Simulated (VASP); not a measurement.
B2O:

```
B O
1.0
     2.59004    0.00000    0.00000
    -1.29502    2.24304    0.00000
     0.00000    0.00000   11.91120
B O
4 2
Direct
  0.00000 0.00000 0.42598
  0.00000 0.00000 0.57402
  0.66667 0.33333 0.02234
  0.33333 0.66667 0.97766
  0.66667 0.33333 0.37896
  0.33333 0.66667 0.62104
```

| Item | Value |
| --- | --- |
| Program | VASP 6.6.1 |
| Task | relaxation of shape and atoms at fixed volume |
| Functional | PBE |
| Potentials or basis | VASP PAW PBE potentials, release 64 (B, O) |
| Cutoff | 600 eV |
| k mesh | 18 × 18 × 4 |
| Occupations | gaussian, width 0.1 eV |
| Spin | no spin polarisation |

At the start: pressure -3.8 GPa; volume 11.53 Å³/atom.

**Question.** How do energy, volume and symmetry change on relaxing?

**Answer.** Over 20 steps the energy falls by 3.5 meV/atom; space group P-3m1 (No. 164, to 0.1 Å) before and after.

Step by step:
| step | energy change (eV) | largest force (eV/Å) | pressure (GPa) | volume (Å³) |
| --- | --- | --- | --- | --- |
| 1 | 0.0000 | 0.3421 | -3.85 | 69.20 |
| 2 | -0.0145 | 0.2262 | -2.09 | 69.20 |
| 3 | -0.0166 | 0.3189 | -1.13 | 69.20 |
| 4 | -0.0164 | 0.3590 | -0.15 | 69.20 |
| 5 | -0.0194 | 0.0960 | -0.66 | 69.20 |
| 6 | -0.0201 | 0.0271 | -0.53 | 69.20 |
| 7 | -0.0201 | 0.0248 | -0.51 | 69.20 |
| 8 | -0.0203 | 0.0235 | -0.49 | 69.20 |
| 9 | -0.0206 | 0.0568 | -0.42 | 69.20 |
| 10 | -0.0207 | 0.1407 | -0.30 | 69.20 |
| 11 | -0.0208 | 0.1003 | -0.37 | 69.20 |
| 12 | -0.0208 | 0.0919 | -0.36 | 69.20 |
| 13 | -0.0210 | 0.0674 | -0.35 | 69.20 |
| 14 | -0.0211 | 0.0185 | -0.34 | 69.20 |
| 15 | -0.0211 | 0.0154 | -0.33 | 69.20 |
| 16 | -0.0211 | 0.0141 | -0.33 | 69.20 |
| 17 | -0.0211 | 0.0137 | -0.34 | 69.20 |
| 18 | -0.0211 | 0.0118 | -0.33 | 69.20 |
| 19 | -0.0211 | 0.0104 | -0.34 | 69.20 |
| 20 | -0.0211 | 0.0074 | -0.33 | 69.20 |

Final structure:
```cif
data_structure
_symmetry_space_group_name_H-M 'P 1'
_symmetry_Int_Tables_number 1
_cell_length_a 2.5719
_cell_length_b 2.5719
_cell_length_c 12.0798
_cell_angle_alpha 90.000
_cell_angle_beta 90.000
_cell_angle_gamma 120.000
_cell_volume 69.20
loop_
_atom_site_label
_atom_site_type_symbol
_atom_site_fract_x
_atom_site_fract_y
_atom_site_fract_z
_atom_site_occupancy
B1 B 0.00000 0.00000 0.42769 1
B2 B 0.00000 0.00000 0.57231 1
B3 B 0.66667 0.33333 0.02118 1
B4 B 0.33333 0.66667 0.97882 1
O1 O 0.66667 0.33333 0.38192 1
O2 O 0.33333 0.66667 0.61808 1
```

Caveat: this functional lacks dispersion, which binds layers or chains, so the pressure and a relaxed spacing across them are unreliable.

Run time: the PBE cell relaxation behind this (6 atoms in its input) needed 13 min on one MPI rank of AMD EPYC 9R45 (Zen 5). Launch command: `mpirun -np 1 vasp_std > vasp.out`. The host was shared with other jobs, which can slow a run.
